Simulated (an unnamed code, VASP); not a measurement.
# In3O2 in VASP and in the unnamed code

File INCAR:

```
PREC = Accurate ; ENCUT = 600
EDIFF = 1E-6 ; ISMEAR = 0
SIGMA = 0.1 ; LREAL = False
LASPH = True ; NELM = 60
ALGO = Fast ; ISIF = 3
LWAVE = False ; LCHARG = False
GGA = PE ; IBRION = 2
NSW = 100 ; EDIFFG = -0.01
```

Contents of KPOINTS:

```
Automatic mesh
0
Gamma
  12 12 4
```

The input POSCAR:

```
In3O2
1.0
    3.5881354844      0.0000000000      0.0000000000
   -1.7940677422      3.1074164817      0.0000000000
    0.0000000000      0.0000000000     10.0243032599
In O
3 2
Direct
    0.0000000000      0.0000000000      0.6525307544
    0.0000000000      0.0000000000      0.3474692456
    0.6666666667      0.3333333333      0.0000000000
    0.6666666667      0.3333333333      0.5000000000
    0.3333333333      0.6666666667      0.0000000000
```

Input for the unnamed code:

```yaml
crystal:
  lattice:
    - [3.5881354844, 0.0, 0.0]
    - [-1.7940677422, 3.1074164817, 0.0]
    - [0.0, 0.0, 10.0243032599]
  atoms:
    - { symbol: In, position: [0.0, 0.0, 0.6525307544] }
    - { symbol: In, position: [0.0, 0.0, 0.3474692456] }
    - { symbol: In, position: [0.6666666667, 0.3333333333, 0.0] }
    - { symbol: O, position: [0.6666666667, 0.3333333333, 0.5] }
    - { symbol: O, position: [0.3333333333, 0.6666666667, 0.0] }
basis:
  ecutwfc: 420
kpoints:
  mp_grid: { grid: [12, 12, 4] }
hamiltonian:
  xc: pbe
scf:
  occupations: { method: gaussian, width: 0.1 }
output:
  forces: true
  stress: true
  eigenvalues: true
relax:
  adjacent_minimum: "off"
  f_tol: 0.01
  max_steps: 80
  cell: { stress_tol: 0.05 }
```

Change from the starting cell: species swapped into the Fe3Ge2 type (P-6m2, No. 187).

Alike in both runs: task relaxation of cell and atoms; functional PBE; k mesh 12 × 12 × 4; occupations gaussian, width 0.1 eV; no spin polarisation.

|  | VASP | unnamed code |
| --- | --- | --- |
| version | VASP 6.6.1 | unnamed code |
| potentials or method | VASP PAW PBE potentials, release 64 (In_d, O) | scalar-relativistic, plane waves, PAW |
| plane-wave cutoff (eV) | 600 | 420 |
| valence electrons in the cell | 51 | 51 |

The unnamed code gave:

| Item | Value |
| --- | --- |
| gap on the k mesh at the Fermi level, each at its own relaxed structure (eV) | none |
| relaxed volume (Å³/atom) | 22.14 |
| relaxed length of the cell vector where the two differ most in proportion (Å) | 9.934 |

Question: Which values does VASP return?

Answer: gap on the k mesh at the Fermi level, each at its own relaxed structure (eV): none; relaxed volume (Å³/atom): 21.98; relaxed length of the cell vector where the two differ most in proportion (Å): 9.844.

A gap of «none» marks a metal or a gap that the smearing closes.

Time and hardware:

- unnamed code: 182 s of wall time on 1 thread of an Intel Xeon at 2.5 GHz (Skylake/Cascade Lake), started by `dft run input.yaml --threads 1 --pin off --max-ram 2560MiB --backend cpu --events-out ev --progress --plain --runs-dir out`.

Each run was timed once on a shared host, so it is rough. The unnamed code's time covers its whole relaxation, of 5 steps. The unnamed code was a development build. These times show the scale of the cost.
